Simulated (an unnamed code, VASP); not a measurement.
**Be in VASP and in the unnamed code**

The input POSCAR:

```
Be
1.0
    2.2629601988      0.0000000000      0.0000000000
   -1.1314800994      1.9597810199      0.0000000000
    0.0000000000      0.0000000000      3.5648993680
Be
2
Direct
    0.3333333333      0.6666666667      0.2500000000
    0.6666666667      0.3333333333      0.7500000000
```

The input INCAR.step1:

```
ALGO = Normal
EDIFF = 1E-4
ENCUT = 600
GGA = PE
ISMEAR = 0
LASPH = T
LCHARG = F
LREAL = F
LWAVE = T
NELM = 60
PREC = Accurate
SIGMA = 0.1
```

Contents of INCAR.step2:

```
ALGO = Normal
EDIFF = 1E-6
EDIFFG = -0.01
ENCUT = 600
IBRION = 2
ISIF = 3
ISMEAR = 0
ISTART = 1
LASPH = T
LCHARG = F
LMIXTAU = T
LREAL = F
LWAVE = F
METAGGA = R2SCAN
NELM = 60
NSW = 80
PREC = Accurate
SIGMA = 0.1
```

File KPOINTS:

```
k-points
0
Gamma
  24 24 12
```

Input for the unnamed code:

```yaml
crystal:
  lattice:
    - [2.2629601988, 0.0, 0.0]
    - [-1.1314800994, 1.9597810199, 0.0]
    - [0.0, 0.0, 3.564899368]
  atoms:
    - { symbol: Be, position: [0.3333333333, 0.6666666667, 0.25] }
    - { symbol: Be, position: [0.6666666667, 0.3333333333, 0.75] }
basis:
  ecutwfc: 500
kpoints:
  mp_grid: { grid: [24, 24, 12] }
hamiltonian:
  xc: r2scan
scf:
  occupations: { method: gaussian, width: 0.1 }
output:
  forces: true
  stress: true
  eigenvalues: true
relax:
  adjacent_minimum: "off"
  f_tol: 0.01
  max_steps: 60
  cell: { stress_tol: 0.1 }
```

Alike in both runs: task relaxation of cell and atoms; functional r2SCAN; k mesh 24 × 24 × 12; occupations gaussian, width 0.1 eV; no spin polarisation.

|  | VASP | unnamed code |
| --- | --- | --- |
| version | VASP 6.6.1 | unnamed code |
| potentials or method | VASP PAW PBE potentials, release 64 (Be) | scalar-relativistic, plane waves, PAW |
| plane-wave cutoff (eV) | 600 | 500 |
| valence electrons in the cell | 4 | 4 |

The unnamed code gave:

* gap on the k mesh at the Fermi level, each at its own relaxed structure (eV): none
* relaxed volume (Å³/atom): 7.91
* relaxed length of the cell vector where the two differ most in proportion (Å): 3.563

Problem. What did VASP give for the same quantities?

Solution. gap on the k mesh at the Fermi level, each at its own relaxed structure (eV): none; relaxed volume (Å³/atom): 7.92; relaxed length of the cell vector where the two differ most in proportion (Å): 3.566.

VASP's potentials were made for PBE, not for r2SCAN. A gap of «none» marks a metal or a gap that the smearing closes.

Time and hardware:

- unnamed code: 9.9 s of wall time on 1 thread of an Intel Xeon 6975P-C (Granite Rapids), started by `dft run input.yaml --threads 1 --pin off --max-ram 2560MiB --backend cpu --events-out ev --progress --plain --runs-dir out`.

Each time is that of a single run on a host shared with other jobs, which can slow it. The unnamed code's time covers its whole relaxation, of 3 steps. The unnamed code was a development build.
